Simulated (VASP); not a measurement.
Here is a VASP 6.6.1 calculation.

Contents of INCAR:

```
SYSTEM = TaS2
  ALGO = Normal
  DIPOL = 0.5 0.5 0.359
  EDIFF = 1E-6
  ENCUT = 400
  GGA = PE
  GGA_COMPAT = .False.
  IDIPOL = 3
  ISIF = 2
  ISMEAR = 0
  IVDW = 12
  LASPH = .True.
  LCHARG = .False.
  LDIPOL = .True.
  LREAL = .False.
  LWAVE = .False.
  NBANDS = 18
  NELM = 120
  NELMDL = -8
  PREC = Accurate
  SIGMA = 0.04
```

The input KPOINTS:

```
k-points
0
Gamma
  12 12 1
  0 0 0
```

Contents of POSCAR:

```
TaS2
1.0
    3.3015180398      0.0000000000      0.0000000000
   -1.6507590199      2.8591984935      0.0000000000
    0.0000000000      0.0000000000     25.9200000000
S Ta
2 1
Direct
    0.6666666667      0.3333333333      0.2987722648
    0.6666666667      0.3333333333      0.4198479687
    0.3333333333      0.6666666667      0.3593699667
```

Potentials or basis: VASP PAW PBE potentials, release 64 (S, Ta_pv).

Command:

```bash
$ cat potpaw_PBE.64/S/POTCAR potpaw_PBE.64/Ta_pv/POTCAR > POTCAR
$ mpirun -np 1 vasp_std > vasp.out
```

Q: Estimate the dispersion energy per atom.

A: -0.290 eV.

Q: Predict the band gap on the k mesh.

A: Zero (an odd number of electrons rules out a gap without spin polarisation).

Q: What does it give for the largest force?

A: 0.058 eV/Å.

Forces in eV/Å, atoms in the order of the input:
```
S    0.000  0.000 -0.021
S    0.000  0.000  0.058
Ta   0.000  0.000 -0.037
```

Caveat: spin-orbit coupling is left out, which moves the levels of the heavy elements.

Run time: the PBE+D3(BJ) single point behind this (3 atoms in its input) needed 66 s (wall time) on one MPI rank of Intel Xeon Platinum 8559C (Emerald Rapids). The host was shared with other jobs, which can slow a run.
